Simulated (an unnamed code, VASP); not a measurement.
Two plane-wave programs on Cu

Contents of INCAR:

```
PREC = Accurate
ENCUT = 520
EDIFF = 1E-7
ISMEAR = 0
SIGMA = 0.15
LREAL = F
LASPH = T
NELM = 80
ALGO = Fast
ISIF = 2
LWAVE = F
LCHARG = F
NBANDS = 12
```

File KPOINTS:

```
Automatic mesh
0
Gamma
  22 22 22
```

File POSCAR:

```
Cu
1.0
   -1.4095500000      1.4095500000      1.2740500000
    1.4095500000     -1.4095500000      1.2740500000
    1.4095500000      1.4095500000     -1.2740500000
Cu
1
Direct
    0.0000000000      0.0000000000      0.0000000000
```

Input for the unnamed code:

```yaml
crystal:
  lattice:
    - [-1.40955, 1.40955, 1.27405]
    - [1.40955, -1.40955, 1.27405]
    - [1.40955, 1.40955, -1.27405]
  atoms:
    - { symbol: Cu, position: [0.0, 0.0, 0.0] }
basis:
  ecutwfc: 520.0
kpoints:
  mp_grid: { grid: [22, 22, 22] }
hamiltonian:
  xc: lda
  pseudopotentials: { kind: paw, paw: { folder: soft_1 } }
scf:
  occupations: { method: gaussian, width: 0.15 }
output:
  forces: true
  stress: true
  eigenvalues: true
  write_density: true
  write_potential: true
  elf: true
  volumetric_format: npy
```

Alike in both runs: task single point; functional LDA; k mesh 22 × 22 × 22; occupations gaussian, width 0.15 eV; no spin polarisation.

```csv
,VASP,unnamed code
version,VASP 6.6.1,unnamed code
potentials or method,"VASP PAW LDA potentials, release 64 (Cu)","scalar-relativistic, plane waves, PAW"
plane-wave cutoff (eV),520,520
valence electrons in the cell,11,19
```

The unnamed code gave:

```
gap on the k mesh at the Fermi level (eV)                     : none
pressure (GPa)                                                : 17.4
traceless stress, the component that is largest in VASP (GPa) : 1.29
```

Question: What did VASP give for the same quantities?

Answer: gap on the k mesh at the Fermi level (eV): none; pressure (GPa): 18.4; traceless stress, the component that is largest in VASP (GPa): 1.37.

The unnamed code warns that its potentials were made for another functional, while VASP's fit it. LDA's correlation is that of Perdew and Zunger in VASP and of Perdew and Wang (1992) in the unnamed code. A gap of «none» marks a metal or a gap that the smearing closes. VASP's potentials hold 11 valence electrons a cell and the unnamed code's 19, so a difference there can come from the potentials and not from the codes.

Cost of the runs:

- unnamed code: 4.3 s of wall time on 1 thread of an AMD EPYC 9R45 (Zen 5), started by `dft run input.yaml --threads 1 --pin off --max-ram 2048MiB --backend cpu --events-out ev --progress --plain --runs-dir out`.

Each time is that of a single run on a host shared with other jobs, which can slow it. A run may also have computed things that aren't shown. The unnamed code was a development build. These times show the scale of the cost.
